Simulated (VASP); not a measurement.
A run of VASP 6.6.1 is set up as follows.

The input INCAR:

```
SYSTEM = InGaSe
PREC = Accurate ; ENCUT = 500
EDIFF = 1E-7 ; ISMEAR = 0
SIGMA = 0.15 ; LREAL = .False.
LASPH = .True. ; NELM = 120
ALGO = Normal ; ISIF = 3
LWAVE = .False. ; LCHARG = .False.
GGA = PE ; IBRION = 2
NSW = 36 ; EDIFFG = -0.08
GGA_COMPAT = .False. ; NELMIN = 4
```

KPOINTS

```
regular mesh
0
Gamma
  4 4 4
  0 0 0
```

Contents of POSCAR:

```
InGaSe
1.0
   -2.0455822200      2.5263853700      3.3548710200
    2.0455822200     -2.5263853700      3.3548710200
    2.0455822200      2.5263853700     -3.3548710200
In Ga Se
1 1 1
Direct
    0.5000000000      0.0000000000      0.5000000000
    0.0000000000      0.0000000000      0.0000000000
    0.0000000000      0.5000000000      0.5000000000
```

Potentials or basis: VASP PAW PBE potentials, release 64 (In_d, Ga_d, Se).

Run with:

```bash
$ cat potpaw_PBE.64/In_d/POTCAR potpaw_PBE.64/Ga_d/POTCAR potpaw_PBE.64/Se/POTCAR > POTCAR
$ mpirun -np 1 vasp_std > vasp.out
```

Problem. What does it give for the band gap on the k mesh?

Solution. Zero (bands 16 and 17 overlap by 0.95 eV).

Problem. What does it give for the relaxed cell?

Solution. a = 4.958 Å, b = 4.958 Å, c = 4.958 Å, α = 115.61°, β = 110.98°, γ = 102.11°.

Problem. Estimate the space group after relaxing (to 0.1 Å).

Solution. Immm (No. 71).

Problem. What does it give for the relaxed volume?

Solution. 30.83 Å³/atom.

Final structure:
```xyz
3
Lattice="-2.6414 2.8088 3.1162 2.6414 -2.8088 3.1162 2.6414 2.8088 -3.1162" Properties=species:S:1:pos:R:3 pbc="T T T"
In    2.6414    0.0000    3.1162
Ga   -2.6414    2.8088    3.1162
Se    2.6414    0.0000    0.0000
```

Caveat: the k points lie up to 0.39 Å⁻¹ apart in the final cell, too coarse for converged energies and pressures of a metal; the volume moved by over 15 % at a fixed basis, so the end points are rough; spin-orbit coupling is left out, which moves the levels of the heavy elements.

The PBE cell relaxation behind this (3 atoms in its input) took 3 min of wall time on one MPI rank of Intel Xeon 8481C. The host was shared with other jobs, which can slow a run.
